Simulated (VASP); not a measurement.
## Al2Se4I: single point with PBE

The system is Al2Se4I.

```xyz
7
Lattice="0.0000 5.9531 0.0000 5.9531 0.0000 0.0000 2.9766 2.9766 -5.6006" Properties=species:S:1:pos:R:3 pbc="T T T"
Al    3.1553    5.9647   -2.7419
Al    2.8412    2.7920   -0.0323
I    -0.1125    0.0123   -0.0131
Se    4.7299    4.6319   -4.0431
Se    1.7187    4.2803   -1.5475
Se    7.2619    7.2670   -4.0531
Se    4.3147    1.7196   -1.5452
```

```yaml
Program: VASP 6.6.1
Task: single point
Functional: PBE
Potentials_or_basis: VASP PAW PBE potentials, release 64 (Al, I, Se)
Cutoff: 400 eV
k_mesh: 3 × 3 × 3
Occupations: fermi-dirac, width 0.05 eV
Spin: no spin polarisation
Dipole_correction: no
Further_INCAR_settings: ALGO = Normal; EDIFF = 1e-06; NBANDS = 28
```

```json
{
  "Pressure": "3.4 GPa",
  "Largest force": "2.011 eV/Å",
  "Band gap on the k mesh": "zero (an odd number of electrons rules out a gap without spin polarisation)"
}
```

Forces in eV/Å, atoms in the order of the input:
```
Al  -0.910 -0.380 -0.409
Al   1.020  1.693 -0.370
I   -0.921 -0.630  0.095
Se   0.150  0.164  1.561
Se   1.134 -0.364 -0.578
Se  -0.093 -1.402  0.329
Se  -0.380  0.919 -0.628
```

Stress tensor (GPa, compression positive):
```
 3.79  0.03 -0.74
 0.03  4.05 -0.04
-0.74 -0.04  2.35
```

Levels at points of the mesh, in eV from the Fermi level:
| k point | band 14 | band 15 | band 16 | band 17 | band 18 | band 19 | band 20 | band 21 | band 22 | band 23 |
| --- | --- | --- | --- | --- | --- | --- | --- | --- | --- | --- |
| (0.00, 0.00, 0.00) | -2.46 | -2.26 | -1.77 | -1.69 | -0.97 | 0.42 | 0.50 | 1.37 | 2.76 | 3.65 |

It took 63 s on 1 thread of Intel Xeon 8481C, with other jobs on the host, peak memory 0.28 GiB.

Caveat: the k points lie up to 0.40 Å⁻¹ apart, too coarse for converged energies and pressures of a metal; spin-orbit coupling is left out, which moves the levels of the heavy elements; an odd number of electrons without spin polarisation forces a metal; a magnetic or distorted state may lie lower.
